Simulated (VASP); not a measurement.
# Ba2YbPdO5 (a cell with a defect) in VASP: single point with PBE

Aim: the single point of Ba2YbPdO5 (a cell with a defect) with PBE.

All numbers are computed with VASP 6.6.1; they aren't measurements. Logs are shortened: lines on timing, memory, paths and dates and some standing lists are left out, and cuts for length are marked.

## (1) The cell of the first run

The cell holds a defect, 9 atoms: a = 5.756 Å, b = 6.191 Å, c = 5.725 Å, α = 59.89°, β = 58.49°, γ = 59.27°.

## (2) Single point, PBE

POSCAR reads:

```
Ba2YbPdO5
1.0
    0.1377550000      4.0113660000      4.1262800000
    4.3511580000     -0.1383380000      4.4023730000
    4.0785760000      4.0148770000      0.1342440000
Ba Yb Pd O
2 1 1 5
Direct
    0.2815080000      0.2348970000      0.2429320000
    0.7513010000      0.7560230000      0.7507830000
    0.4986440000      0.5087470000      0.5106480000
    0.0082100000      0.9997260000      0.0018250000
    0.7449570000      0.2622860000      0.2535930000
    0.2561160000      0.7342210000      0.2737710000
    0.7623860000      0.2544710000      0.7270770000
    0.2528950000      0.2521370000      0.7368430000
    0.7638640000      0.7507690000      0.2528290000
```

INCAR.step1 reads:

```
PREC = Accurate
ENCUT = 520
EDIFF = 1E-6
ISMEAR = -1
SIGMA = 0.1
LREAL = F
LASPH = T
NELM = 100
ALGO = Normal
ISIF = 2
LWAVE = F
LCHARG = T
LMAXMIX = 6
GGA = PE
NBANDS = 52
```

KPOINTS.step1 reads:

```
Automatic mesh
0
Gamma
  4 4 4
  0.5 0 0
```

INCAR.step2 reads:

```
PREC = Accurate
ENCUT = 520
EDIFF = 1E-6
ISMEAR = -5
SIGMA = 0.1
LREAL = F
LASPH = T
NELM = 100
ALGO = Normal
ISIF = 2
LWAVE = F
LCHARG = F
LMAXMIX = 6
GGA = PE
LORBIT = 11
NBANDS = 52
NEDOS = 2001
ICHARG = 11
```

KPOINTS.step2 reads:

```
regular mesh
0
Gamma
  6 6 6
```

Potentials or basis: VASP PAW PBE potentials, release 64 (Ba_sv, Yb, Pd, O).

Started as:

```bash
$ cat potpaw_PBE.64/Ba_sv/POTCAR potpaw_PBE.64/Yb/POTCAR potpaw_PBE.64/Pd/POTCAR potpaw_PBE.64/O/POTCAR > POTCAR
$ cp INCAR.step1 INCAR
$ cp KPOINTS.step1 KPOINTS
$ mpirun -np 1 vasp_std > vasp.out
$ cp INCAR.step2 INCAR
$ cp KPOINTS.step2 KPOINTS
$ mpirun -np 1 vasp_std > vasp.out
```

OUTCAR:

```text
PREC = Accurate
   ENCUT = 520
   EDIFF = 1E-6
   ISMEAR = -5
   LREAL = F
   LASPH = T
   NELM = 100
   ISIF = 2
   GGA = PE
   LORBIT = 11
   ICHARG = 11

 ion  position               nearest neighbor table
   1  0.282  0.235  0.243-   5 2.79   8 2.80   7 2.80   7 2.82   9 2.86   8 2.93   5 2.97   9 3.06
                             6 3.09   6 3.11   4 3.36   3 3.40   4 3.51   3 3.62   4 3.62   3 3.67
   2  0.751  0.756  0.751-   6 2.76   9 2.83   6 2.86   9 2.90   8 2.94   5 2.97   8 2.98   5 2.99
                             7 3.05   7 3.14   4 3.43   3 3.46   4 3.47   3 3.52   3 3.58   4 3.63
   3  0.499  0.509  0.511-   6 1.96   7 1.97   5 2.09   9 2.13   8 2.13   1 3.40   2 3.46   2 3.52
                             2 3.58   1 3.62   1 3.67   1 3.68   2 3.80
   4  0.008  1.000  0.002-   9 2.07   8 2.09   6 2.13   7 2.13   5 2.14   1 3.36   2 3.43   2 3.47
                             1 3.51   1 3.62   2 3.63   2 3.82   1 3.86
   5  0.745  0.262  0.254-   3 2.09   4 2.14   1 2.79   2 2.97   1 2.97   2 2.99
   6  0.256  0.734  0.274-   3 1.96   4 2.13   2 2.76   2 2.86   1 3.09   1 3.11
   7  0.762  0.254  0.727-   3 1.97   4 2.13   1 2.80   1 2.82   2 3.05   2 3.14
   8  0.253  0.252  0.737-   4 2.09   3 2.13   1 2.80   1 2.93   2 2.94   2 2.98
   9  0.764  0.751  0.253-   4 2.07   3 2.13   2 2.83   1 2.86   2 2.90   1 3.06

  LATTYP: Found a triclinic cell.
 ALAT       =     5.6094949778
 B/A-ratio  =     1.0205351815
 C/A-ratio  =     1.0553931521
 COS(alpha) =     0.0165586753
 COS(beta)  =     0.4663588251
 COS(gamma) =     0.4842686649

  Lattice vectors:

 A1 = (   3.9408210000,   0.0035110000,  -3.9920360000)
 A2 = (   4.0785760000,   4.0148770000,   0.1342440000)
 A3 = (   4.2134030000,  -4.1497040000,   0.2760930000)

Analysis of symmetry for initial positions (statically):
=====================================================================
 Subroutine PRICEL returns:
 Original cell was already a primitive cell.

 Routine SETGRP: Setting up the symmetry group for a
 triclinic supercell.

 Subroutine GETGRP returns: Found  1 space group operations
 (whereof  1 operations were pure point group operations)
 out of a pool of  2 trial point group operations.

The static configuration has the point symmetry C_1 .

Analysis of symmetry for dynamics (positions and initial velocities):
=====================================================================
 Subroutine PRICEL returns:
 Original cell was already a primitive cell.

 Routine SETGRP: Setting up the symmetry group for a
 triclinic supercell.

 Subroutine GETGRP returns: Found  1 space group operations
 (whereof  1 operations were pure point group operations)
 out of a pool of  2 trial point group operations.

The dynamic configuration has the point symmetry C_1 .

 Subroutine INISYM returns: Found  1 space group operations
 (whereof  1 operations are pure point group operations),
 and found     1 'primitive' translations

----------------------------------------------------------------------------------------

                                     Primitive cell

  volume of cell :     141.6569

  direct lattice vectors                    reciprocal lattice vectors
     0.137755000  4.011366000  4.126280000    -0.124904329  0.122629388  0.127304701
     4.351158000 -0.138338000  4.402373000     0.113146677 -0.118673052  0.111590712
     4.078576000  4.014877000  0.134244000     0.128693722  0.122462444 -0.123348364

  length of vectors
     5.756406888  6.191332762  5.724686975     0.216438317  0.198337971  0.216272845

  position of ions in fractional coordinates (direct lattice)
     0.281508000  0.234897000  0.242932000
     0.751301000  0.756023000  0.750783000
     0.498644000  0.508747000  0.510648000
     0.008210000  0.999726000  0.001825000
     0.744957000  0.262286000  0.253593000
     0.256116000  0.734221000  0.273771000
     0.762386000  0.254471000  0.727077000
     0.252895000  0.252137000  0.736843000
     0.763864000  0.750769000  0.252829000

  ion indices of the primitive-cell ions
   primitive index   ion index
                 1           1
                 2           2
                 3           3
                 4           4
                 5           5
                 6           6
                 7           7
                 8           8
                 9           9

----------------------------------------------------------------------------------------

 KPOINTS: regular mesh

Automatic generation of k-mesh.
 Grid dimensions read from file:
 generate k-points for:    6    6    6

 Generating k-lattice:

  Cartesian coordinates                     Fractional coordinates (reciprocal lattice)
    -0.020817388  0.020438231  0.021217450     0.166666667  0.000000000  0.000000000
     0.018857780 -0.019778842  0.018598452     0.000000000  0.166666667  0.000000000
     0.021448954  0.020410407 -0.020558061     0.000000000  0.000000000  0.166666667

  Length of vectors
     0.036073053  0.033056329  0.036045474

  Shift w.r.t. Gamma in fractional coordinates (k-lattice)
     0.000000000  0.000000000  0.000000000

 TETIRR: Found    648 inequivalent tetrahedra from     1296

 Subroutine IBZKPT returns following result:
 ===========================================

 Found    112 irreducible k-points:

 Following reciprocal coordinates:
            Coordinates               Weight
  0.000000  0.000000  0.000000      1.000000
  0.166667  0.000000  0.000000      2.000000
  0.333333  0.000000  0.000000      2.000000
  0.500000  0.000000  0.000000      1.000000
  0.000000  0.166667 -0.000000      2.000000
  0.166667  0.166667 -0.000000      2.000000
[... 16 lines left out ...]
  0.333333  0.000000  0.166667      2.000000
  0.500000  0.000000  0.166667      2.000000
 [... further k-points ...]
   k-points           NKPTS =    112   k-points in BZ     NKDIM =    112   number of bands    NBANDS=     52
   number of dos      NEDOS =   2001   number of ions     NIONS =      9
   total plane-waves  NPLWV = 110592
   dimension x,y,z NGX =    48 NGY =   48 NGZ =   48
   dimension x,y,z NGXF=    96 NGYF=   96 NGZF=   96
   ions per type =               2   1   1   5
   NGX,Y,Z   is equivalent  to a cutoff of  13.86, 12.89, 13.94 a.u.
   NGXF,Y,Z  is equivalent  to a cutoff of  27.72, 25.78, 27.88 a.u.
 SYSTEM =  unknown system
   PREC   = accura    normal or accurate (medium, high low for compatibility)
   ISTART =      0    job   : 0-new  1-cont  2-samecut
   ICHARG =     11    charge: 1-file 2-atom 10-const
   ISPIN  =      1    spin polarized calculation?
   LNONCOLLINEAR =      F non collinear calculations
   LSORBIT =      F    spin-orbit coupling
   LASPH  =      T    aspherical Exc in radial PAW
   ENCUT  =  520.0 eV  38.22 Ry    6.18 a.u.  10.70 11.51 10.64*2*pi/ulx,y,z
   NELM   =    100;   NELMIN=  2; NELMDL=  0     # of ELM steps
   EDIFF  = 0.1E-05   stopping-criterion for ELM
   LREAL  =      F    real-space projection
   EDIFFG = 0.1E-04   stopping-criterion for IOM
   NSW    =      0    number of steps for IOM
   IBRION =     -1    ionic relax: 0-MD 1-quasi-New 2-CG
   NFREE  =      0    steps in history (QN), initial steepest desc. (CG)
   ISIF   =      2    stress and relaxation
   ISYM   =      2    0-nonsym 1-usesym 2-fastsym
   POTIM  = 0.5000    time-step for ionic-motion
   TEBEG  =    0.0;   TEEND  =   0.0 temperature during run
   PSTRESS=    0.0 pullay stress
   NELECT =      84.0000    total number of electrons
   NUPDOWN=      -1.0000    fix difference up-down
   EMIN   =  10.00;   EMAX   =-10.00  energy-range for DOS
   EFERMI =   0.00;   METHOD = LEGACY
   ISMEAR =    -5;   SIGMA  =   0.10  broadening in eV -4-tet -1-fermi 0-gaus
   EFERMI_NEDOS =   21; number of points for ismear=-14 and -15
   IALGO  =     38    algorithm
   IMIX   =      4    mixing-type and parameters
     AMIX     =   0.40;   BMIX     =  1.00
     AMIX_MAG =   1.60;   BMIX_MAG =  1.00
  volume/ion in A,a.u.               =      15.74       106.22
  Fermi-wavevector in a.u.,A,eV,Ry     =   1.375378  2.599087 25.737656  1.891664
  Thomas-Fermi vector in A             =   2.500719
   LORBIT       =     11    0 simple, 1 ext, 2 COOP (PROOUT), +10 PAW based schemes
   GGA     = PE    functional components
   LHFCALC =     F    Hartree Fock is set to
   AEXX    =    0.0000 exact exchange contribution
   IVDW    =     0    specifies the selected vdW correction
   LEPSILON=     F    determine dielectric tensor
   LRPA    =     F    only Hartree local field effects (RPA)
 non-spin polarized calculation
 Fermi weights with tetrahedron method with Bloechl corrections
  energy-cutoff  :      520.00
  volume of cell :      141.66
 maximum number of plane-waves:      3833
 NGX is ok and might be reduce to    48

 number of electron      84.0000002 magnetization

 Free energy of the ion-electron system (eV)
  ---------------------------------------------------
  ext. energy  EPLUGINS =         0.00000000
  ---------------------------------------------------
  free energy    TOTEN  =       -54.12672796 eV

  energy without entropy =      -54.12672796  energy(sigma->0) =      -54.12672796

 E-fermi :   3.0813     XC(G=0): -10.7129

 val. band max:        3.1601137610   @ k =   0.3333   0.5000   0.1667
 cond. band min:       3.0169119289   @ k =   0.3333   0.1667   0.1667
 fundamental gap:     -0.1432018321
 Fermi energy:         3.0812649974

 k-point     1 :       0.0000    0.0000    0.0000
  band No.  band energies     occupation
      1     -47.5132      2.00000
      2     -23.0849      2.00000
      3     -22.8897      2.00000
      4     -20.6123      2.00000
      5     -19.9645      2.00000
      6     -19.9469      2.00000
[... 44 lines left out ...]
     51       8.8672      0.00000
     52       9.1318      0.00000

 k-point     2 :       0.1667    0.0000    0.0000
  band No.  band energies     occupation
      1     -47.5132      2.00000
      2     -23.0783      2.00000
      3     -22.8937      2.00000
      4     -20.6146      2.00000
      5     -19.9648      2.00000
      6     -19.9452      2.00000
[... 44 lines left out ...]
     51       9.1507      0.00000
     52       9.2953      0.00000

 k-point     3 :       0.3333    0.0000    0.0000
  band No.  band energies     occupation
      1     -47.5132      2.00000
      2     -23.0618      2.00000
      3     -22.9052      2.00000
      4     -20.6192      2.00000
      5     -19.9654      2.00000
      6     -19.9419      2.00000
[... 44 lines left out ...]
     51       9.4698      0.00000
     52       9.8768      0.00000
[... 1046 lines left out ...]
 k-point    23 :       0.3333    0.0000    0.1667
  band No.  band energies     occupation
      1     -47.5132      2.00000
      2     -23.0661      2.00000
      3     -22.9063      2.00000
      4     -20.6060      2.00000
      5     -19.9670      2.00000
      6     -19.9471      2.00000
[... 44 lines left out ...]
     51       9.5380      0.00000
     52       9.8586      0.00000

 k-point    24 :       0.5000    0.0000    0.1667
  band No.  band energies     occupation
      1     -47.5131      2.00000
      2     -23.0527      2.00000
      3     -22.9146      2.00000
      4     -20.6117      2.00000
      5     -19.9668      2.00000
      6     -19.9432      2.00000
[... 44 lines left out ...]
     51       9.6507      0.00000
     52      10.1142      0.00000

 [... further k-points ...]

------------------------ aborting loop because EDIFF is reached ----------------------------------------

  FORCE on cell =-STRESS in cart. coord.  units (eV):
  Direction    XX          YY          ZZ          XY          YZ          ZX
  --------------------------------------------------------------------------------------
  -------------------------------------------------------------------------------------
  Total      -10.7194194      1.2893585     -9.0412567      0.7138147      1.5913065     -3.3379912
  in kB     -121.2395129     14.5829907   -102.2590426      8.0734358     17.9981045    -37.7535776
  external PRESSURE =     -69.6385216 kB  Pullay stress =       0.0000000 kB

 VOLUME and BASIS-vectors are now :
 -----------------------------------------------------------------------------
  energy-cutoff  :      520.00
  volume of cell :      141.66
      direct lattice vectors                 reciprocal lattice vectors
     0.137755000  4.011366000  4.126280000    -0.124904329  0.122629388  0.127304701
     4.351158000 -0.138338000  4.402373000     0.113146677 -0.118673052  0.111590712
     4.078576000  4.014877000  0.134244000     0.128693722  0.122462444 -0.123348364

 POSITION                                       TOTAL-FORCE (eV/Angst)
 -----------------------------------------------------------------------------------
      2.05167      2.07208      2.22830         0.570528     -0.064293     -0.316974
      6.45520      5.92346      6.52916         0.105555     -0.060281      0.083822
      4.36505      3.98005      4.36579        -1.354932      0.379665     -0.035588
      4.35854     -0.09804      4.43529         0.427736     -0.138940      0.325211
      2.27817      3.97016      4.26263        -0.957304     -0.086580      0.149123
      4.34659      2.02496      4.32587         0.369750     -3.775949      0.449141
      4.17770      5.94213      4.36370         0.345470      3.563814     -0.242639
      4.13720      3.93791      2.25243         0.318945      0.447467     -1.651306
      4.40312      3.97536      6.49102         0.174252     -0.264902      1.239210
 -----------------------------------------------------------------------------------
    total drift:                                0.082664      0.000513      0.016500

  FREE ENERGIE OF THE ION-ELECTRON SYSTEM (eV)
  ---------------------------------------------------
  free  energy   TOTEN  =       -54.1267279640 eV

  energy  without entropy=      -54.1267279640  energy(sigma->0) =      -54.12672796

 total charge

# of ion       s       p       d       f       tot
--------------------------------------------------
    1        2.004   5.625   0.299   0.000   7.928
    2        2.004   5.623   0.290   0.000   7.917
    3        2.190   6.248   0.899  13.458  22.794
    4        0.419   0.562   8.251   0.000   9.232
    5        1.569   3.356   0.000   0.000   4.925
    6        1.576   3.414   0.000   0.000   4.990
    7        1.576   3.407   0.000   0.000   4.983
    8        1.567   3.389   0.000   0.000   4.956
    9        1.564   3.407   0.000   0.000   4.971
--------------------------------------------------
tot         14.470  35.031   9.739  13.458  72.697
```

Run time: 29 min. Hardware: 1 thread of Intel Xeon 6975P-C (Granite Rapids), shared host; peak memory 0.92 GiB.

What came out:

- Valence electrons inside the program's atomic spheres: Ba 7.93, 7.92; Yb 22.79; Pd 9.23; O 4.92, 4.99, 4.98, 4.96, 4.97

Levels at points of the mesh, in eV from the Fermi level:
```
           k point  band 40  band 41  band 42  band 43  band 44  band 45
(0.00, 0.00, 0.00)    -0.34    -0.27     0.04     0.23     1.05     1.90
(0.50, 0.00, 0.00)    -0.34    -0.24    -0.21     0.45     2.26     2.64
(0.00, 0.50, 0.00)    -0.30    -0.20    -0.15     0.53     2.21     2.36
(0.50, 0.50, 0.00)    -0.28    -0.18    -0.03     0.03     1.08     3.21
(0.00, 0.00, 0.50)    -0.32    -0.26    -0.24     0.42     2.21     2.57
(0.50, 0.00, 0.50)    -0.26    -0.20    -0.13     0.03     1.09     3.51
(0.00, 0.50, 0.50)    -0.28    -0.23    -0.08     0.11     1.04     2.78
(0.50, 0.50, 0.50)    -0.35    -0.22    -0.16     0.52     2.26     2.50
```

Caveat: spin-orbit coupling is left out, which moves the levels of the heavy elements.
